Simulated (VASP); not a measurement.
Te2Mo: single point with PBE+D3(BJ)

System: Te2Mo, a slab with vacuum.

```
Mo Te
1.0
     3.44443    0.00000    0.00000
    -1.72221    2.98296    0.00000
     0.00000    0.00000   25.01061
Mo Te
2 4
Direct
  0.00000 0.00000 0.25500
  0.66667 0.50000 0.55428
  0.33333 0.66667 0.33007
  0.66667 0.33333 0.17992
  0.00000 0.16667 0.62936
  0.33333 0.83333 0.47921
```

This cell differs from its parent crystal: layers slid over each other.

```
Program             : VASP 6.6.1
Task                : single point
Functional          : PBE
Dispersion          : D3(BJ)
Potentials or basis : VASP PAW PBE potentials, release 64 (Mo_sv, Te)
Cutoff              : 400 eV
k mesh              : 12 × 12 × 1
Occupations         : gaussian, width 0.1 eV
Spin                : no spin polarisation
```

* Largest force: 0.045 eV/Å
* Band gap on the k mesh: zero (bands 26 and 27 overlap by 0.08 eV)
* Dispersion energy per atom: -0.466 eV

Forces on the atoms (eV/Å):
```
Mo   0.016 -0.017 -0.033
Mo  -0.016  0.017  0.033
Te   0.024 -0.035 -0.017
Te   0.000  0.000  0.017
Te   0.000  0.000 -0.017
Te  -0.024  0.035  0.017
```

Levels at points of the mesh, in eV from the Fermi level:
| k point | band 24 | band 25 | band 26 | band 27 | band 28 | band 29 |
| --- | --- | --- | --- | --- | --- | --- |
| (0.00, 0.00, 0.00) | -0.68 | -0.68 | -0.68 | 1.66 | 1.67 | 1.72 |
| (0.50, 0.00, 0.00) | -1.77 | -0.52 | -0.47 | 0.90 | 0.90 | 0.94 |
| (0.00, 0.50, 0.00) | -1.89 | -0.54 | -0.45 | 0.90 | 0.90 | 0.98 |
| (0.50, 0.50, 0.00) | -1.72 | -0.54 | -0.45 | 0.90 | 0.90 | 0.94 |

Wall time 22 min on 1 thread of Oxide Virtual Turin-like Processor (shared host), peak memory 0.51 GiB.

Caveat: the cell differs from its parent crystal (layers slid over each other); spin-orbit coupling is left out, which moves the levels of the heavy elements.
